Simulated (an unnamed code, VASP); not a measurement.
GeH: VASP beside the unnamed code

```xyz
4
Lattice="3.9717 0.0000 0.0000 -1.9858 3.4396 0.0000 0.0000 0.0000 31.3716" Properties=species:S:1:pos:R:3 pbc="T T T"
Ge    0.0000    2.2931   10.3747
Ge    1.9858    1.1465    9.6253
H     0.0000    2.2931   11.9085
H     1.9858    1.1465    8.0915
```

Change from the starting cell: hydrostatic strain -1.0%.

Alike in both runs: task single point; functional HSE06; k mesh 6 × 6 × 1; no spin polarisation.

```csv
,VASP,unnamed code
version,VASP 6.6.1,unnamed code
potentials or method,"VASP PAW PBE potentials, release 64 (Ge_d, H)","plane waves, PAW"
plane-wave cutoff (eV),410,420
occupations,"gaussian, width 0.01 eV",fixed
valence electrons in the cell,30,30
```

```csv
,VASP,unnamed code,unnamed code less VASP
gap on the k mesh at the Fermi level (eV),2.16,2.15,-0.012
rms of the force components (eV/Å),0.019,0.026,+0.0066
```

Atom by atom the forces differ by 0.016 eV/Å (rms over components). The unnamed code's warnings: stress exchange threshold loose, stress scf threshold loose.

How long it took:

- unnamed code: 26 s of wall time on 1 NVIDIA H100 GPU, with 2 threads of an AMD EPYC 7R13 (Zen 3).

Each run was timed once on a host shared with other jobs, which can slow it. A run may also have computed things that aren't shown. The unnamed code was a development build. These times show the scale of the cost.
